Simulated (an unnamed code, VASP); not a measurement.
One calculation of CuI, two programs

INCAR

```
SYSTEM = CuI
  PREC = Accurate
  ENCUT = 520
  EDIFF = 1E-6
  ISMEAR = -1
  SIGMA = 0.05
  LREAL = .FALSE.
  LASPH = .TRUE.
  NELM = 60
  ALGO = Normal
  ISIF = 2
  LWAVE = .FALSE.
  LCHARG = .TRUE.
  GGA = RP
  LELF = .TRUE.
  LVHAR = .TRUE.
  NBANDS = 16
```

The input KPOINTS:

```
regular mesh
0
G
  8 8 8
  0 0 0
```

Contents of POSCAR:

```
CuI
1.0
    0.0000000000      3.0315000000      3.0315000000
    3.0315000000      0.0000000000      3.0315000000
    3.0315000000      3.0315000000      0.0000000000
I Cu
1 1
Direct
    0.0000000000      0.0000000000      0.0000000000
    0.7500000000      0.7500000000      0.7500000000
```

File input.yaml:

```yaml
crystal:
  lattice:
    - [0.0, 3.0315, 3.0315]
    - [3.0315, 0.0, 3.0315]
    - [3.0315, 3.0315, 0.0]
  atoms:
    - { symbol: I, position: [0.0, 0.0, 0.0] }
    - { symbol: Cu, position: [0.75, 0.75, 0.75] }
hamiltonian:
  xc: rpbe
  pseudopotentials: { kind: paw }
kpoints:
  mp_grid: { grid: [8, 8, 8] }
  band_path:
    path:
      - [[0.0, 0.0, 0.0], [0.5, 0.0, 0.5], [0.5, 0.25, 0.75], [0.375, 0.375, 0.75], [0.0, 0.0, 0.0], [0.5, 0.5, 0.5], [0.625, 0.25, 0.625], [0.5, 0.25, 0.75], [0.5, 0.5, 0.5], [0.375, 0.375, 0.75]]
      - [[0.625, 0.25, 0.625], [0.5, 0.0, 0.5]]
    npoints: 14
scf:
  occupations: { method: fermi_dirac, width: 0.05 }
  n_extra_bands: 6
output:
  forces: true
  stress: true
  eigenvalues: true
  fatbands: false
  write_density: true
  write_potential: true
  elf: true
  volumetric_format: npy
```

Alike in both runs: functional RPBE; k mesh 8 × 8 × 8; occupations fermi-dirac, width 0.05 eV; no spin polarisation.

|  | VASP | unnamed code |
| --- | --- | --- |
| version | VASP 6.6.1 | unnamed code |
| potentials or method | VASP PAW PBE potentials, release 64 (I, Cu) | unnamed-code PAW |
| plane-wave cutoff (eV) | 520 | 420 |
| valence electrons in the cell | 18 | 36 |
| task | single point | band structure |

```tsv
	VASP	unnamed code	unnamed code less VASP
gap on the k mesh at the Fermi level (eV)	1.28	1.26	-0.017
least direct gap on the mesh (eV)	1.28	1.26	-0.017
pressure (GPa)	2.4	2.4	-0.05
```

VASP's potentials were made for PBE, not for RPBE. With one functional, cell and mesh, what is left measures potentials, basis and numerics. VASP's potentials hold 18 valence electrons a cell and the unnamed code's 36, so a difference there can come from the potentials and not from the codes.

Spin-orbit coupling is off throughout.

Run times:

- unnamed code: 11 s of wall time on 2 threads of an Intel Xeon at 2.5 GHz (Skylake/Cascade Lake), started by `dft run input.yaml --threads 2 --pin off --max-ram 5632MiB --backend cpu --events-out ev --progress --plain --runs-dir out`.

Each time is that of a single run on a host shared with other jobs, which can slow it. A run may also have computed things that aren't shown. The unnamed code was a development build. These times show the scale of the cost.
